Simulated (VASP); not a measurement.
Here is a VASP 6.6.1 calculation.

The input INCAR:

```
SYSTEM = BaTiO3
PREC = Accurate
ENCUT = 1340
EDIFF = 1E-6
ISMEAR = 0
SIGMA = 0.05
LREAL = .FALSE.
LASPH = .TRUE.
NELM = 120
ALGO = Normal
ISIF = 2
LWAVE = .FALSE.
LCHARG = .FALSE.
GGA = PS
NBANDS = 28
GGA_COMPAT = .FALSE.
```

KPOINTS

```
Automatic mesh
0
G
  6 6 6
  0 0 0
```

Contents of POSCAR:

```
BaTiO3
1.0
    4.0060000000      0.0600900000      0.0600900000
    0.0600900000      4.0060000000      0.0600900000
    0.0600900000      0.0600900000      4.0060000000
Ba Ti O
1 1 3
Direct
    0.5000000000      0.5000000000      0.5000000000
    0.0000000000      0.0000000000      0.0000000000
    0.5000000000      0.0000000000      0.0000000000
    0.0000000000      0.5000000000      0.0000000000
    0.0000000000      0.0000000000      0.5000000000
```

Potentials or basis: VASP PAW PBE potentials, release 64 (Ba_sv, Ti_sv, O_h).

The run is started by

```bash
$ cat potpaw_PBE.64/Ba_sv/POTCAR potpaw_PBE.64/Ti_sv/POTCAR potpaw_PBE.64/O_h/POTCAR > POTCAR
$ mpirun -np 1 vasp_std > vasp.out
```

Task: Estimate the band gap on the k mesh.

Result: 1.59 eV (least direct gap 1.67 eV).

Task: Estimate the pressure.

Result: -2.6 GPa.

Stress tensor (GPa, compression positive):
```
-2.64 -3.67 -3.67
-3.67 -2.64 -3.67
-3.67 -3.67 -2.64
```

Caveat: the PAW data sets were made with another functional, which shifts forces and pressure a little; spin-orbit coupling is left out, which moves the levels of the heavy elements. As with any semilocal functional, this PBEsol gap is likely too small.

Run time: the PBEsol single point behind this (5 atoms in its input) took 3.3 min (wall time) on one MPI rank of Intel Xeon Platinum 8488C (Sapphire Rapids). The host was shared with other jobs.
